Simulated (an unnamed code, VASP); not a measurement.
# One calculation of Co, two programs

File INCAR:

```
SYSTEM = Co
PREC = Accurate ; ENCUT = 520
EDIFF = 1E-6 ; ISMEAR = -1
SIGMA = 0.05 ; LREAL = .False.
LASPH = .True. ; NELM = 150
ALGO = Normal ; ISIF = 2
LWAVE = .False. ; LCHARG = .True.
ISPIN = 2 ; MAGMOM = -1.736 -1.736
LORBIT = 11 ; LMAXMIX = 4
GGA = B5 ; ALDAX = 1.0
AGGAX = 1.0 ; AGGAC = 1.0
ALDAC = 0.0 ; LELF = .True.
LVHAR = .True. ; NBANDS = 20
```

File KPOINTS:

```
Automatic mesh
0
Gamma
  12 12 12
  0 0 0
```

POSCAR

```
Co
1.0
    0.0000000000      2.6121069496      2.6121069496
    2.6121069496      0.0000000000      2.6121069496
    2.6121069496      2.6121069496      0.0000000000
Co
2
Direct
    0.1250000000      0.1250000000      0.1250000000
    0.8750000000      0.8750000000      0.8750000000
```

Input for the unnamed code:

```yaml
crystal:
  lattice:
    - [0.0, 2.6121069496, 2.6121069496]
    - [2.6121069496, 0.0, 2.6121069496]
    - [2.6121069496, 2.6121069496, 0.0]
  atoms:
    - { symbol: Co, position: [0.125, 0.125, 0.125], spin: -1.736 }
    - { symbol: Co, position: [0.875, 0.875, 0.875], spin: -1.736 }
hamiltonian:
  xc: blyp
  pseudopotentials:
    kind: paw
    paw:
      Co: "pseudopotentials/Co.paw"
basis:
  ecutwfc: 420
  fft_grid_basis: typed
kpoints:
  mp_grid: { grid: [12, 12, 12], shift: [0, 0, 0] }
magnetization:
  spin_polarized: true
scf:
  occupations: { method: fermi_dirac, width: 0.05 }
  lower_state_search: "off"
output:
  stress: true
```

Alike in both runs: task single point; functional BLYP; k mesh 12 × 12 × 12; occupations fermi-dirac, width 0.05 eV; collinear spin.

|  | VASP | unnamed code |
| --- | --- | --- |
| version | VASP 6.6.1 | unnamed code |
| potentials or method | VASP PAW PBE potentials, release 64 (Co) | plane waves (420 eV) with PAW, scalar-relativistic |
| plane-wave cutoff (eV) | 520 | 420 |
| valence electrons in the cell | 18 | 34 |

```csv
,VASP,unnamed code,unnamed code less VASP
pressure (GPa),-3.4,-3.2,+0.21
net moment per atom (μB),1.73,1.74,+0.010
size of the moment on the site where the two differ most (μB),1.73,1.76,+0.034
```

VASP's potentials were made for PBE, not for BLYP. Site moments also hang on the region over which each program counts them. VASP's potentials hold 18 valence electrons a cell and the unnamed code's 34, so a difference there can come from the potentials and not from the codes.
